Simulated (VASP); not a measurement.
A run of VASP 6.6.1 is set up as follows.

File INCAR:

```
PREC = Accurate
ENCUT = 500
EDIFF = 1E-6
ISMEAR = 0
SIGMA = 0.15
LREAL = False
LASPH = True
NELM = 120
ALGO = Normal
ISIF = 2
LWAVE = False
LCHARG = False
NBANDS = 16
GGA_COMPAT = False
```

The input KPOINTS:

```
regular mesh
0
Gamma
  9 9 6
```

File POSCAR:

```
SbPb
1.0
    1.7571624625     -2.3498566096      0.0000000000
    1.7571624625      2.3498566096      0.0000000000
    0.0000000000      0.0000000000      4.8237967395
Sb Pb
1 1
Direct
    0.5000000000      0.5000000000      0.5000000000
    0.0000000000      0.0000000000      0.0000000000
```

Potentials or basis: VASP PAW LDA potentials, release 64 (Sb, Pb_d).

Command:

```console
$ cat potpaw_LDA.64/Sb/POTCAR potpaw_LDA.64/Pb_d/POTCAR > POTCAR
$ mpirun -np 1 vasp_std > vasp.out
```

Problem. What does it give for the band gap on the k mesh?

Solution. Zero (an odd number of electrons rules out a gap without spin polarisation).

Problem. Estimate the pressure.

Solution. 40.6 GPa.

Stress tensor (GPa, compression positive):
```
40.60  0.00  0.00
 0.00 40.79  0.00
 0.00  0.00 40.49
```

Caveat: the cell stands under pressure; spin-orbit coupling is left out, which moves the levels of the heavy elements; an odd number of electrons without spin polarisation forces a metal; a magnetic or distorted state may lie lower.

The LDA single point behind this (2 atoms in its input) took 14 s of wall time on one MPI rank of Intel Xeon 6975P-C (Granite Rapids). The host was shared, so the time is rough.
